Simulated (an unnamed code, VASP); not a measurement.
## BP: VASP beside the unnamed code

```
B P
1.0
     0.00899    2.26597    2.26597
     2.26597    0.00899    2.26597
     2.26597    2.26597    0.00899
B P
1 1
Direct
  0.00016 0.00016 0.00016
  0.24984 0.24984 0.24984
```

Change from the starting cell: epitaxial_111 strain -0.5%.

Alike in both runs: task single point; functional r2SCAN; k mesh 10 × 10 × 10; no spin polarisation.

|  | VASP | unnamed code |
| --- | --- | --- |
| version | VASP 6.6.1 | unnamed code |
| potentials or method | VASP PAW PBE potentials, release 64 (B, P) | plane waves, PAW |
| plane-wave cutoff (eV) | 520 | 500 |
| occupations | gaussian, width 0.01 eV | fixed |
| valence electrons in the cell | 8 | 8 |

|  | VASP | unnamed code | unnamed code less VASP |
| --- | --- | --- | --- |
| gap on the k mesh at the Fermi level (eV) | 1.41 | 1.38 | -0.030 |
| pressure (GPa) | 1.0 | 1.6 | +0.52 |
| traceless stress, the component that is largest in VASP (GPa) | -0.80 | -0.80 | +0.002 |

VASP's potentials were made for PBE, not for r2SCAN.

How long it took:

- unnamed code: 8.3 s of wall time on 2 threads (processor not recorded), started by `dft run input.yaml --threads 2 --pin off --max-ram 2211MiB --backend cpu --events-out ev --progress --plain --runs-dir out`.

Each run was timed once on a shared host, so it is rough. A time includes anything else that the run computed. The unnamed code was a development build.
